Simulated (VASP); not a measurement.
Input of a VASP 6.6.1 run:

File INCAR:

```
PREC = Accurate ; ENCUT = 600
EDIFF = 1E-6 ; ISMEAR = 0
SIGMA = 0.1 ; LREAL = F
LASPH = T ; NELM = 120
ALGO = Normal ; ISIF = 2
LWAVE = F ; LCHARG = F
NBANDS = 36 ; GGA_COMPAT = F
```

File KPOINTS:

```
Automatic mesh
0
Gamma
  8 8 8
```

File POSCAR:

```
CoSi
1.0
    4.3831181000      0.0000000000      0.0000000000
    0.0000000000      4.3831181000      0.0000000000
    0.0000000000      0.0000000000      4.3831181000
Co Si
4 4
Direct
    0.8551768598      0.6448231402      0.3551768598
    0.6448231402      0.3551768598      0.8551768598
    0.3551768598      0.8551768598      0.6448231402
    0.1448231402      0.1448231402      0.1448231402
    0.1572529561      0.3427470439      0.6572529561
    0.3427470439      0.6572529561      0.1572529561
    0.6572529561      0.1572529561      0.3427470439
    0.8427470439      0.8427470439      0.8427470439
```

Potentials or basis: VASP PAW LDA potentials, release 64 (Co, Si).

Command:

```sh
$ cat potpaw_LDA.64/Co/POTCAR potpaw_LDA.64/Si/POTCAR > POTCAR
$ mpirun -np 1 vasp_std > vasp.out
```

Task: Estimate the pressure.

Result: -5.1 GPa.

Task: Estimate the band gap on the k mesh.

Result: Zero (bands 26 and 27 overlap by 0.23 eV).

Task: Estimate the largest force.

Result: 0.011 eV/Å.

Forces on the atoms (eV/Å):
```
Co  -0.007  0.007 -0.007
Co   0.007 -0.007 -0.007
Co  -0.007 -0.007  0.007
Co   0.007  0.007  0.007
Si  -0.002  0.002 -0.002
Si   0.002 -0.002 -0.002
Si  -0.002 -0.002  0.002
Si   0.002  0.002  0.002
```

Caveat: the cell stands under tension. Spin polarisation is off, so any magnetic state and its effect on volume and gap are missing.

The LDA single point behind this (8 atoms in its input) took 2.1 min (wall time) on one MPI rank of Intel Xeon 8481C. The host was shared with other jobs.
